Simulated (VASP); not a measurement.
TaAs, 4 atoms in the cell. The structure is orthorhombic, space group Fdd2 (No. 43). The conventional cell has a = 4.846 Å, b = 4.894 Å, c = 11.736 Å, α = 90.00°, β = 90.00°, γ = 90.00°. Within 3.5 Å of Ta (site symmetry 2) lie 6 As at 2.61 to 2.63 Å and 8 Ta at 3.40 to 3.44 Å. Within 3.5 Å of As (site symmetry 2) lie 6 Ta at 2.61 to 2.63 Å and 8 As at 3.40 to 3.44 Å. 

| Item | Value |
| --- | --- |
| Program | VASP 6.6.1 |
| Task | single point |
| Functional | PBE |
| Potentials or basis | VASP PAW PBE potentials, release 64 (Ta_pv, As) |
| Cutoff | 520 eV |
| k mesh | 9 × 9 × 9 |
| Occupations | fermi-dirac, width 0.05 eV |
| Spin | no spin polarisation |
| Dipole correction | no |
| Further INCAR settings | ALGO = Normal; EDIFF = 1e-07; NBANDS = 24 |

Potentials or basis: VASP PAW PBE potentials, release 64 (Ta_pv, As).

Run with:

```sh
$ cat potpaw_PBE.64/Ta_pv/POTCAR potpaw_PBE.64/As/POTCAR > POTCAR
$ mpirun -np 1 vasp_std > vasp.out
```

Hardware: 1 thread of Intel(R) Xeon(R) 6975P-C (Granite Rapids) (shared host).

Problem. Estimate the wall time of this run.

Solution. It took 8.7 min on 1 thread of Intel(R) Xeon(R) 6975P-C (Granite Rapids), on a shared host, peak memory 0.43 GiB. Counts: scf iterations 14, k points 125.
